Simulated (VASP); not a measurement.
Set up this calculation in VASP 6.6.1, as the native input.

```yaml
Task: single point
Functional: PBEsol
Potentials_or_basis: VASP PAW PBE potentials, release 64 (Cu)
Cutoff: 520 eV
k_mesh: 20 × 20 × 20
Occupations: gaussian, width 0.15 eV
Spin: no spin polarisation
Dipole_correction: no
Further_INCAR_settings: ALGO = Fast; EDIFF = 1e-06; NBANDS = 18
```

The structure of Cu lies in POSCAR:

```
Cu
1.0
    1.1697251424     -3.8173228900      0.0000000000
    1.1697251424      3.8173228900      0.0000000000
    0.0000000000      0.0000000000      2.6735351654
Cu
2
Direct
    0.1338666500      0.8661333500      0.2500000000
    0.8661333500      0.1338666500      0.7500000000
```

This cell differs from its parent crystal: strain -0.040 along x and y, +0.080 along z.

One way to write it, as run:

INCAR

```
PREC = Accurate ; ENCUT = 520
EDIFF = 1E-6 ; ISMEAR = 0
SIGMA = 0.15 ; LREAL = False
LASPH = True ; NELM = 60
ALGO = Fast ; ISIF = 2
LWAVE = False ; LCHARG = False
GGA = PS ; NBANDS = 18
```

KPOINTS

```
regular mesh
0
Gamma
  20 20 20
```

Potentials or basis: VASP PAW PBE potentials, release 64 (Cu).

Launch:

```bash
$ cat potpaw_PBE.64/Cu/POTCAR > POTCAR
$ mpirun -np 1 vasp_std > vasp.out
```

It gave:

```yaml
Pressure: 1.9 GPa
Largest_force: 0.034 eV/Å
Band_gap_on_the_k_mesh: zero (bands 11 and 12 overlap by 5.47 eV)
```

Caveat: the cell differs from its parent crystal (strain -0.040 along x and y, +0.080 along z); the stress differs along the axes, from -9 to 14 GPa; the PAW data sets were made with another functional, which shifts forces and pressure a little.

Run time: 23 min on 1 thread of Intel Xeon 8259CL (shared host), peak memory 0.48 GiB.
